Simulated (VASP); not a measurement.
A run of VASP 6.6.1 is set up as follows.

The input INCAR:

```
ALGO = Normal
EDIFF = 1E-6
ENCUT = 600
GGA = CA
GGA_COMPAT = F
ISIF = 2
ISMEAR = -1
LASPH = T
LCHARG = F
LREAL = F
LWAVE = F
NBANDS = 14
NELM = 120
PREC = Accurate
SIGMA = 0.15
```

File KPOINTS:

```
k-points
0
Gamma
  16 16 16
```

File POSCAR:

```
HfN
1.0
    0.0000000000      2.2368399509      2.2368399509
    2.2368399509      0.0000000000      2.2368399509
    2.2368399509      2.2368399509      0.0000000000
Hf N
1 1
Direct
    0.0000000000      0.0000000000      0.0000000000
    0.5000000000      0.5000000000      0.5000000000
```

Potentials or basis: VASP PAW LDA potentials, release 64 (Hf_pv, N).

Run with:

```bash
$ cat potpaw_LDA.64/Hf_pv/POTCAR potpaw_LDA.64/N/POTCAR > POTCAR
$ mpirun -np 1 vasp_std > vasp.out
```

Question: Estimate the pressure.

Answer: -2.3 GPa.

Question: Estimate the band gap on the k mesh.

Answer: Zero (an odd number of electrons rules out a gap without spin polarisation).

Caveat: spin-orbit coupling is left out, which moves the levels of the heavy elements; an odd number of electrons without spin polarisation forces a metal; a magnetic or distorted state may lie lower.

Cost: the LDA single point behind this (2 atoms in its input) needed 1.8 min (wall time) on one MPI rank of Intel Xeon 8481C. The host was shared, so the time is rough.
